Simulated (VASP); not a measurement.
A run of VASP 6.6.1:

The input POSCAR:

```
Mn3ZnN
1.0
    4.5473180000      0.8563220000      0.3273470000
    0.2666650000      3.9005940000     -0.3603590000
   -0.8071260000      0.5662780000      3.5975560000
Mn Zn N
3 1 1
Direct
    0.6738570000      0.4594490000      0.6087040000
    0.6156480000      0.9963210000      0.1635170000
    0.2226340000      0.1333670000      0.6000390000
    0.2834580000      0.5944910000      0.0093220000
    0.0437970000      0.7038640000      0.4320600000
```

The input INCAR.step1:

```
ALGO = Normal
EDIFF = 1E-4
ENCUT = 520
GGA = PE
ISMEAR = -5
ISPIN = 2
LASPH = True
LCHARG = False
LDAU = True
LDAUJ = 0 0 0
LDAUL = 2 -1 -1
LDAUTYPE = 2
LDAUU = 6.53 0 0
LMAXMIX = 4
LREAL = False
LWAVE = True
MAGMOM = 4.5 -4.5 4.5 0 0
NELM = 150
PREC = Accurate
SIGMA = 0.1
```

INCAR.step2

```
ALGO = Normal
EDIFF = 1E-6
ENCUT = 520
ISIF = 2
ISMEAR = -1
ISPIN = 2
ISTART = 1
LASPH = True
LCHARG = False
LDAU = True
LDAUJ = 0 0 0
LDAUL = 2 -1 -1
LDAUPRINT = 1
LDAUTYPE = 2
LDAUU = 6.53 0 0
LMAXMIX = 4
LMIXTAU = True
LORBIT = 11
LREAL = False
LWAVE = False
MAGMOM = 4.5 -4.5 4.5 0 0
METAGGA = R2SCAN
NELM = 150
PREC = Accurate
SIGMA = 0.1
```

Contents of KPOINTS:

```
Automatic mesh
0
Gamma
  4 5 5
  0 0 0.5
```

Potentials or basis: VASP PAW PBE potentials, release 64 (Mn_pv, Zn, N).

Launch:

```bash
$ cat potpaw_PBE.64/Mn_pv/POTCAR potpaw_PBE.64/Zn/POTCAR potpaw_PBE.64/N/POTCAR > POTCAR
$ cp INCAR.step1 INCAR
$ mpirun -np 1 vasp_std > vasp.out
$ cp INCAR.step2 INCAR
$ mpirun -np 1 vasp_std > vasp.out
```

Hardware: 1 thread of Intel(R) Xeon(R) 6975P-C (Granite Rapids), on a shared host.

**Question.** How long does it take, and how much memory?

**Answer.** Wall time 5.6 min on 1 thread of Intel(R) Xeon(R) 6975P-C (Granite Rapids), on a shared host, peak memory 0.32 GiB. Counts: k points 51.
